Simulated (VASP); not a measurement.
**MgI2: single point with PBE+D3(BJ)**

MgI2:

```
Mg I
1.0
     4.15370    0.00000    0.00000
    -2.07685    3.59721    0.00000
     0.00000    0.00000    6.86200
Mg I
1 2
Direct
  0.00000 0.00000 0.00000
  0.33333 0.66667 0.75763
  0.66667 0.33333 0.24237
```

```json
{
 "Program": "VASP 6.6.1",
 "Task": "single point",
 "Functional": "PBE",
 "Dispersion": "D3(BJ)",
 "Potentials or basis": "VASP PAW PBE potentials, release 64 (Mg, I)",
 "Cutoff": "600 eV",
 "k mesh": "6 × 6 × 4",
 "Occupations": "gaussian, width 0.02 eV",
 "Spin": "no spin polarisation",
 "Dipole correction": "no",
 "Further INCAR settings": "ALGO = Normal; EDIFF = 1e-06; NBANDS = 15"
}
```

- Pressure: -0.3 GPa
- Largest force: 0.029 eV/Å
- Band gap on the k mesh: 3.51 eV (least direct gap 3.69 eV)
- Dispersion energy per atom: -0.309 eV

Forces in eV/Å, atoms in the order of the input:
```
Mg   0.000  0.000  0.000
I    0.000  0.000 -0.029
I    0.000  0.000  0.029
```

Stress tensor (GPa, compression positive):
```
-0.43  0.00  0.00
 0.00 -0.43  0.00
 0.00  0.00 -0.07
```

Levels at points of the mesh, in eV from the valence-band top:
```
           k point  band 4  band 5  band 6  band 7  band 8  band 9  band 10  band 11  band 12  band 13
(0.00, 0.00, 0.00)   -0.48   -0.48   -0.09   -0.09    0.00    3.69     4.75     6.67     6.67     7.47
(0.50, 0.00, 0.00)   -2.83   -1.88   -1.41   -0.92   -0.47    3.61     5.31     5.50     6.93     8.00
(0.00, 0.00, 0.50)   -1.45   -0.38   -0.38   -0.20   -0.20    4.63     4.84     6.49     6.49     7.79
(0.50, 0.00, 0.50)   -3.22   -1.24   -1.14   -0.81   -0.71    3.52     5.20     5.67     6.06     7.71
```

Run time: 50 s on 1 thread of Intel Xeon 8481C (shared host), peak memory 0.27 GiB.

Caveat: spin-orbit coupling is left out, which moves the levels of the heavy elements. A k mesh can miss the band edges.
